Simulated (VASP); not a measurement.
Write the native input for VASP 6.6.1 that does the following.

| Item | Value |
| --- | --- |
| Task | single point |
| Functional | LDA |
| Potentials or basis | VASP PAW LDA potentials, release 64 (Ta_sv_GW, Re_sv_GW) |
| Cutoff | 560 eV |
| k mesh | 6 × 6 × 4 |
| Occupations | gaussian, width 0.1 eV |
| Spin | no spin polarisation |
| Dipole correction | no |
| Further INCAR settings | ALGO = Normal; EDIFF = 1e-06; NBANDS = 21 |

The structure of TaRe lies in POSCAR:

```
TaRe
1.0
    1.5963327900     -2.2893158474      0.0000000000
    1.5963327900      2.2893158474      0.0000000000
    0.0000000000      0.0000000000      4.4440933868
Ta Re
1 1
Direct
    0.5000000000      0.5000000000      0.5000000000
    0.0000000000      0.0000000000      0.0000000000
```

The input as run:

INCAR

```
SYSTEM = TaRe
PREC = Accurate ; ENCUT = 560
EDIFF = 1E-6 ; ISMEAR = 0
SIGMA = 0.1 ; LREAL = .False.
LASPH = .True. ; NELM = 120
ALGO = Normal ; ISIF = 2
LWAVE = .False. ; LCHARG = .False.
GGA = CA ; NBANDS = 21
GGA_COMPAT = .False.
```

KPOINTS

```
Automatic mesh
0
Gamma
  6 6 4
  0 0 0
```

Potentials or basis: VASP PAW LDA potentials, release 64 (Ta_sv_GW, Re_sv_GW).

The run is started by

```sh
$ cat potpaw_LDA.64/Ta_sv_GW/POTCAR potpaw_LDA.64/Re_sv_GW/POTCAR > POTCAR
$ mpirun -np 1 vasp_std > vasp.out
```

Results of the run:

```
Pressure               : -11.4 GPa
Band gap on the k mesh : zero (bands 14 and 15 overlap by 2.92 eV)
```

Caveat: the k points lie up to 0.40 Å⁻¹ apart, too coarse for converged energies and pressures of a metal; spin-orbit coupling is left out, which moves the levels of the heavy elements.

Wall time 31 s on 1 thread of Intel(R) Xeon(R) Platinum 8259CL CPU @ 2.50GHz (Skylake/Cascade Lake), with other jobs on the host, peak memory 0.17 GiB.
